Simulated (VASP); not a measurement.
Here is a VASP 6.6.1 calculation.

Contents of POSCAR:

```
V2O5
1.0
    6.2872761111      0.0000000000      0.0000000000
    0.0000000000      3.5539259600      0.0000000000
   -0.0175304787      0.0000000000      7.2173975966
V O
4 10
Direct
    0.7417778900      0.2500000000      0.7244881400
    0.2582221100      0.7500000000      0.2755118600
    0.1949306100      0.2500000000      0.9027599100
    0.8050693900      0.7500000000      0.0972400900
    0.7403458200      0.7500000000      0.8087394100
    0.2596541800      0.2500000000      0.1912605900
    0.0374192400      0.2500000000      0.7051715200
    0.9625807600      0.7500000000      0.2948284800
    0.4408945000      0.2500000000      0.8262487800
    0.5591055000      0.7500000000      0.1737512200
    0.1456575100      0.7500000000      0.9688701800
    0.6798551100      0.2500000000      0.5117879200
    0.3201448900      0.7500000000      0.4882120800
    0.8543424900      0.2500000000      0.0311298200
```

The input INCAR.step1:

```
  ALGO = Normal
  EDIFF = 1E-4
  ENCUT = 520
  GGA = PE
  ISMEAR = -1
  LASPH = True
  LCHARG = False
  LREAL = False
  LWAVE = True
  NBANDS = 69
  NELM = 100
  PREC = Accurate
  SIGMA = 0.02
```

Contents of INCAR.step2:

```
  ALGO = Normal
  EDIFF = 1E-8
  ENCUT = 520
  ISIF = 2
  ISMEAR = -1
  ISTART = 1
  LASPH = True
  LCHARG = False
  LEFG = True
  LMIXTAU = True
  LREAL = False
  LWAVE = False
  METAGGA = R2SCAN
  NBANDS = 69
  NELM = 100
  PREC = Accurate
  SIGMA = 0.02
```

File KPOINTS:

```
k-points
0
Gamma
  4 6 3
```

Potentials or basis: VASP PAW PBE potentials, release 64 (V_sv, O).

The run is started by

```bash
$ cat potpaw_PBE.64/V_sv/POTCAR potpaw_PBE.64/O/POTCAR > POTCAR
$ cp INCAR.step1 INCAR
$ mpirun -np 1 vasp_std > vasp.out
$ cp INCAR.step2 INCAR
$ mpirun -np 1 vasp_std > vasp.out
```

Task: Estimate the band gap on the k mesh.

Result: 1.79 eV, indirect (least direct gap 2.05 eV).

Task: Estimate the pressure.

Result: -1.3 GPa.

Task: Estimate the largest force.

Result: 0.406 eV/Å.

Stress tensor (GPa, compression positive):
```
-1.29  0.00 -0.19
 0.00 -0.64  0.00
-0.19  0.00 -1.89
```

Caveat: without QUAD_EFG the Cq values of the log hold for a quadrupole moment of 1 mb, not for the nuclei; the PAW data sets were made with another functional, which shifts forces and pressure a little. r2SCAN opens gaps a little over a GGA but as a rule still falls short of measured ones.

Timing: the VASP run behind this (14 atoms in its input) took 11 min on one MPI rank of Intel Xeon 6975P-C (Granite Rapids). The host was shared, so the time is rough.
